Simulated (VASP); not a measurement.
# In2GaAs3 (P6_3mc) in VASP: single point with PBE

Aim: the single point of In2GaAs3 with PBE.

Program: VASP 6.6.1. These are calculated values, not measurements. Logs are shortened: lines on timing, memory, paths and dates and some standing lists are left out, and cuts for length are marked.

## 1. The cell of the first run

Symmetry: P6_3mc, No. 186, hexagonal system. The conventional cell has a = 4.263 Å, b = 4.263 Å, c = 21.089 Å, α = 90.00°, β = 90.00°, γ = 120.00°. Within 3.5 Å of In (site symmetry 3m) lie 4 As at 2.64 to 2.67 Å. Within 3.5 Å of In (site symmetry 3m) lie 4 As at 2.64 to 2.69 Å. Ga (site symmetry 3m) has 4 As at 2.50 to 2.58 Å within 3.3 Å. Within 3.4 Å of As (site symmetry 3m) lie 3 Ga at 2.58 Å and 1 In at 2.69 Å. As (site symmetry 3m) has 4 In at 2.64 to 2.67 Å within 3.5 Å. Within 3.3 Å of As (site symmetry 3m) lie 1 Ga at 2.50 Å and 3 In at 2.64 Å.

## 2. Single point, PBE

INCAR reads:

```
SYSTEM = In2GaAs3
PREC = Accurate
ENCUT = 500
EDIFF = 1E-6
ISMEAR = -1
SIGMA = 0.15
LREAL = .False.
LASPH = .True.
NELM = 120
ALGO = Normal
ISIF = 2
LWAVE = .False.
LCHARG = .False.
GGA = PE
NBANDS = 66
GGA_COMPAT = .False.
```

KPOINTS reads:

```
Automatic mesh
0
Gamma
  12 12 2
  0 0 0
```

POSCAR reads:

```
In2GaAs3
1.0
    4.2625956002      0.0000000000      0.0000000000
   -2.1312978001      3.6915160758      0.0000000000
    0.0000000000      0.0000000000     21.0889724554
In Ga As
4 2 6
Direct
    0.3333333333      0.6666666667      0.3307800418
    0.3333333333      0.6666666667      0.0031307348
    0.6666666667      0.3333333333      0.5031307348
    0.6666666667      0.3333333333      0.8307800418
    0.3333333333      0.6666666667      0.6667089041
    0.6666666667      0.3333333333      0.1667089041
    0.3333333333      0.6666666667      0.1305578685
    0.3333333333      0.6666666667      0.4574797426
    0.3333333333      0.6666666667      0.7853437082
    0.6666666667      0.3333333333      0.2853437082
    0.6666666667      0.3333333333      0.6305578685
    0.6666666667      0.3333333333      0.9574797426
```

Potentials or basis: VASP PAW PBE potentials, release 64 (In_d, Ga_d, As).

Command:

```console
cat potpaw_PBE.64/In_d/POTCAR potpaw_PBE.64/Ga_d/POTCAR potpaw_PBE.64/As/POTCAR > POTCAR
mpirun -np 1 vasp_std > vasp.out
```

OUTCAR:

```text
SYSTEM = In2GaAs3
   PREC = Accurate
   ENCUT = 500
   EDIFF = 1E-6
   ISMEAR = -1
   LREAL = .False.
   LASPH = .True.
   NELM = 120
   ISIF = 2
   GGA = PE

 ion  position               nearest neighbor table
   1  0.333  0.667  0.331-  10 2.64  10 2.64  10 2.64   8 2.67
   2  0.333  0.667  0.003-  12 2.64  12 2.64  12 2.64   7 2.69
   3  0.667  0.333  0.503-   8 2.64   8 2.64   8 2.64  11 2.69
   4  0.667  0.333  0.831-   9 2.64   9 2.64   9 2.64  12 2.67
   5  0.333  0.667  0.667-   9 2.50  11 2.58  11 2.58  11 2.58
   6  0.667  0.333  0.167-  10 2.50   7 2.58   7 2.58   7 2.58
   7  0.333  0.667  0.131-   6 2.58   6 2.58   6 2.58   2 2.69
   8  0.333  0.667  0.457-   3 2.64   3 2.64   3 2.64   1 2.67
   9  0.333  0.667  0.785-   5 2.50   4 2.64   4 2.64   4 2.64
  10  0.667  0.333  0.285-   6 2.50   1 2.64   1 2.64   1 2.64
  11  0.667  0.333  0.631-   5 2.58   5 2.58   5 2.58   3 2.69
  12  0.667  0.333  0.957-   2 2.64   2 2.64   2 2.64   4 2.67

  LATTYP: Found a hexagonal cell.
 ALAT       =     4.2625956002
 C/A-ratio  =     4.9474485580

  Lattice vectors:

 A1 = (   4.2625956002,   0.0000000000,   0.0000000000)
 A2 = (  -2.1312978001,   3.6915160758,   0.0000000000)
 A3 = (   0.0000000000,   0.0000000000,  21.0889724554)

Analysis of symmetry for initial positions (statically):
=====================================================================
 Subroutine PRICEL returns:
 Original cell was already a primitive cell.

 Routine SETGRP: Setting up the symmetry group for a
 hexagonal supercell.

 Subroutine GETGRP returns: Found 12 space group operations
 (whereof  6 operations were pure point group operations)
 out of a pool of 24 trial point group operations.

The static configuration has the point symmetry C_3v.
 The point group associated with its full space group is C_6v.

Analysis of symmetry for dynamics (positions and initial velocities):
=====================================================================
 Subroutine PRICEL returns:
 Original cell was already a primitive cell.

 Routine SETGRP: Setting up the symmetry group for a
 hexagonal supercell.

 Subroutine GETGRP returns: Found 12 space group operations
 (whereof  6 operations were pure point group operations)
 out of a pool of 24 trial point group operations.

The dynamic configuration has the point symmetry C_3v.
 The point group associated with its full space group is C_6v.

 Subroutine INISYM returns: Found 12 space group operations
 (whereof  6 operations are pure point group operations),
 and found     1 'primitive' translations

----------------------------------------------------------------------------------------

                                     Primitive cell

  volume of cell :     331.8443

  direct lattice vectors                    reciprocal lattice vectors
     4.262595600  0.000000000  0.000000000     0.234598844  0.135445706  0.000000000
    -2.131297800  3.691516076  0.000000000     0.000000000  0.270891411  0.000000000
     0.000000000  0.000000000 21.088972455     0.000000000  0.000000000  0.047418147

  length of vectors
     4.262595600  4.262595600 21.088972455     0.270891411  0.270891411  0.047418147

  position of ions in fractional coordinates (direct lattice)
     0.333333333  0.666666667  0.330780042
     0.333333333  0.666666667  0.003130735
     0.666666667  0.333333333  0.503130735
     0.666666667  0.333333333  0.830780042
     0.333333333  0.666666667  0.666708904
     0.666666667  0.333333333  0.166708904
     0.333333333  0.666666667  0.130557868
     0.333333333  0.666666667  0.457479743
     0.333333333  0.666666667  0.785343708
     0.666666667  0.333333333  0.285343708
     0.666666667  0.333333333  0.630557868
     0.666666667  0.333333333  0.957479743

  ion indices of the primitive-cell ions
   primitive index   ion index
                 1           1
                 2           2
                 3           3
                 4           4
                 5           5
                 6           6
                 7           7
                 8           8
                 9           9
                10          10
                11          11
                12          12

----------------------------------------------------------------------------------------

 KPOINTS: Automatic mesh

Automatic generation of k-mesh.
 Grid dimensions read from file:
 generate k-points for:   12   12    2

 Generating k-lattice:

  Cartesian coordinates                     Fractional coordinates (reciprocal lattice)
     0.019549904  0.011287142  0.000000000     0.083333333  0.000000000  0.000000000
     0.000000000  0.022574284  0.000000000     0.000000000  0.083333333  0.000000000
     0.000000000  0.000000000  0.023709074     0.000000000  0.000000000  0.500000000

  Length of vectors
     0.022574284  0.022574284  0.023709074

  Shift w.r.t. Gamma in fractional coordinates (k-lattice)
     0.000000000  0.000000000  0.000000000

 Subroutine IBZKPT returns following result:
 ===========================================

 Found     38 irreducible k-points:

 Following reciprocal coordinates:
            Coordinates               Weight
  0.000000  0.000000  0.000000      1.000000
  0.083333  0.000000  0.000000      6.000000
  0.166667 -0.000000  0.000000      6.000000
  0.250000 -0.000000  0.000000      6.000000
  0.333333  0.000000  0.000000      6.000000
  0.416667  0.000000  0.000000      6.000000
[... 16 lines left out ...]
  0.250000 -0.000000  0.500000      6.000000
  0.333333  0.000000  0.500000      6.000000
 [... further k-points ...]
   k-points           NKPTS =     38   k-points in BZ     NKDIM =     38   number of bands    NBANDS=     66
   number of dos      NEDOS =    301   number of ions     NIONS =     12
   total plane-waves  NPLWV = 163840
   dimension x,y,z NGX =    32 NGY =   32 NGZ =  160
   dimension x,y,z NGXF=    64 NGYF=   64 NGZF=  320
   ions per type =               4   2   6
   NGX,Y,Z   is equivalent  to a cutoff of  12.48, 12.48, 12.61 a.u.
   NGXF,Y,Z  is equivalent  to a cutoff of  24.96, 24.96, 25.23 a.u.
 SYSTEM =  In2GaAs3
   PREC   = accura    normal or accurate (medium, high low for compatibility)
   ISTART =      0    job   : 0-new  1-cont  2-samecut
   ICHARG =      2    charge: 1-file 2-atom 10-const
   ISPIN  =      1    spin polarized calculation?
   LNONCOLLINEAR =      F non collinear calculations
   LSORBIT =      F    spin-orbit coupling
   LASPH  =      T    aspherical Exc in radial PAW
   ENCUT  =  500.0 eV  36.75 Ry    6.06 a.u.   7.77  7.77 38.45*2*pi/ulx,y,z
   NELM   =    120;   NELMIN=  2; NELMDL= -5     # of ELM steps
   EDIFF  = 0.1E-05   stopping-criterion for ELM
   LREAL  =      F    real-space projection
   EDIFFG = 0.1E-04   stopping-criterion for IOM
   NSW    =      0    number of steps for IOM
   IBRION =     -1    ionic relax: 0-MD 1-quasi-New 2-CG
   NFREE  =      0    steps in history (QN), initial steepest desc. (CG)
   ISIF   =      2    stress and relaxation
   ISYM   =      2    0-nonsym 1-usesym 2-fastsym
   POTIM  = 0.5000    time-step for ionic-motion
   TEBEG  =    0.0;   TEEND  =   0.0 temperature during run
   PSTRESS=    0.0 pullay stress
   NELECT =     108.0000    total number of electrons
   NUPDOWN=      -1.0000    fix difference up-down
   EMIN   =  10.00;   EMAX   =-10.00  energy-range for DOS
   EFERMI =   0.00;   METHOD = LEGACY
   ISMEAR =    -1;   SIGMA  =   0.15  broadening in eV -4-tet -1-fermi 0-gaus
   EFERMI_NEDOS =   21; number of points for ismear=-14 and -15
   IALGO  =     38    algorithm
   IMIX   =      4    mixing-type and parameters
     AMIX     =   0.40;   BMIX     =  1.00
     AMIX_MAG =   1.60;   BMIX_MAG =  1.00
  volume/ion in A,a.u.               =      27.65       186.62
  Fermi-wavevector in a.u.,A,eV,Ry     =   1.126085  2.127993 17.253116  1.268068
  Thomas-Fermi vector in A             =   2.262766
   LORBIT       =      0    0 simple, 1 ext, 2 COOP (PROOUT), +10 PAW based schemes
   GGA     = PE    functional components
   LHFCALC =     F    Hartree Fock is set to
   AEXX    =    0.0000 exact exchange contribution
   IVDW    =     0    specifies the selected vdW correction
   LEPSILON=     F    determine dielectric tensor
   LRPA    =     F    only Hartree local field effects (RPA)
 non-spin polarized calculation
  energy-cutoff  :      500.00
  volume of cell :      331.84
 maximum number of plane-waves:      8478
 NGX is ok and might be reduce to    32
   NGX = 15   NGY = 15   NGZ = 77

 number of electron     108.0000050 magnetization

 Free energy of the ion-electron system (eV)
  ---------------------------------------------------
  ext. energy  EPLUGINS =         0.00000000
  ---------------------------------------------------
  free energy    TOTEN  =       -47.02032551 eV

  energy without entropy =      -46.98812038  energy(sigma->0) =      -47.00422294

 E-fermi :   4.0862     XC(G=0):  -8.9613

 val. band max:        4.0692471689   @ k =   0.0000   0.0000   0.0000
 cond. band min:       4.3765414794   @ k =   0.0833   0.0000   0.0000
 fundamental gap:      0.3072943104
 Fermi energy:         4.0861778618

 k-point     1 :       0.0000    0.0000    0.0000
  band No.  band energies     occupation
      1     -11.0600      2.00000
      2     -11.0599      2.00000
      3     -11.0180      2.00000
      4     -11.0180      2.00000
      5     -11.0180      2.00000
      6     -11.0180      2.00000
[... 58 lines left out ...]
     65       7.5640      0.00000
     66       7.7670      0.00000

 k-point     2 :       0.0833    0.0000    0.0000
  band No.  band energies     occupation
      1     -11.0598      2.00000
      2     -11.0598      2.00000
      3     -11.0195      2.00000
      4     -11.0195      2.00000
      5     -11.0169      2.00000
      6     -11.0169      2.00000
[... 1507 lines left out ...]
     65       8.1082      0.00000
     66       8.2136      0.00000

 k-point    24 :       0.3333    0.0000    0.5000
  band No.  band energies     occupation
      1     -11.0621      2.00000
      2     -11.0621      2.00000
      3     -11.0319      2.00000
      4     -11.0319      2.00000
      5     -11.0067      2.00000
      6     -11.0067      2.00000
[... 58 lines left out ...]
     65       8.3537      0.00000
     66       8.3712      0.00000

 [... further k-points ...]
[... 5 lines left out ...]
  --------------------------------------------------------------------------------------
  -------------------------------------------------------------------------------------
  Total        0.1557812      0.1557812      0.1528217      0.0000000      0.0000000     -0.0000000
  in kB        0.7521273      0.7521273      0.7378387      0.0000000      0.0000000     -0.0000000
  external PRESSURE =       0.7473644 kB  Pullay stress =       0.0000000 kB

 VOLUME and BASIS-vectors are now :
 -----------------------------------------------------------------------------
  energy-cutoff  :      500.00
  volume of cell :      331.84
      direct lattice vectors                 reciprocal lattice vectors
     4.262595600  0.000000000  0.000000000     0.234598844  0.135445706  0.000000000
    -2.131297800  3.691516076  0.000000000     0.000000000  0.270891411  0.000000000
     0.000000000  0.000000000 21.088972455     0.000000000  0.000000000  0.047418147

 POSITION                                       TOTAL-FORCE (eV/Angst)
 -----------------------------------------------------------------------------------
     -0.00000      2.46101      6.97581         0.000000      0.000000      0.001001
     -0.00000      2.46101      0.06602         0.000000     -0.000000      0.000822
      2.13130      1.23051     10.61051        -0.000000      0.000000      0.000822
      2.13130      1.23051     17.52030        -0.000000     -0.000000      0.001001
     -0.00000      2.46101     14.06021        -0.000000     -0.000000     -0.003069
      2.13130      1.23051      3.51572        -0.000000      0.000000     -0.003069
     -0.00000      2.46101      2.75333         0.000000     -0.000000     -0.004945
     -0.00000      2.46101      9.64778         0.000000     -0.000000     -0.000572
     -0.00000      2.46101     16.56209         0.000000     -0.000000      0.006764
      2.13130      1.23051      6.01761         0.000000     -0.000000      0.006764
      2.13130      1.23051     13.29782         0.000000      0.000000     -0.004945
      2.13130      1.23051     20.19226         0.000000     -0.000000     -0.000572
 -----------------------------------------------------------------------------------
    total drift:                               -0.000000     -0.000001      0.001923

  FREE ENERGIE OF THE ION-ELECTRON SYSTEM (eV)
  ---------------------------------------------------
  free  energy   TOTEN  =       -47.0203255117 eV

  energy  without entropy=      -46.9881203760  energy(sigma->0) =      -47.00422294
```

Run time: 11 min. Hardware: 1 thread of Intel Xeon Platinum 8488C (Sapphire Rapids), shared host; peak memory 0.83 GiB.

Results:

| Quantity | Value |
| --- | --- |
| Free energy | -47.0203 eV |
| Pressure | 0.1 GPa |
| Largest force | 0.007 eV/Å |
| Band gap on the k mesh | zero (filled and empty bands touch) |

Forces on the atoms (eV/Å):
```
In   0.000  0.000  0.001
In   0.000  0.000  0.001
In   0.000  0.000  0.001
In   0.000  0.000  0.001
Ga   0.000  0.000 -0.003
Ga   0.000  0.000 -0.003
As   0.000  0.000 -0.005
As   0.000  0.000 -0.001
As   0.000  0.000  0.007
As   0.000  0.000  0.007
As   0.000  0.000 -0.005
As   0.000  0.000 -0.001
```

Caveat: semilocal functionals underestimate gaps, and a narrow one can read as zero; spin-orbit coupling is left out, which moves the levels of the heavy elements.

The gap in the log of VASP goes by the Fermi energy; the results here count the filled bands.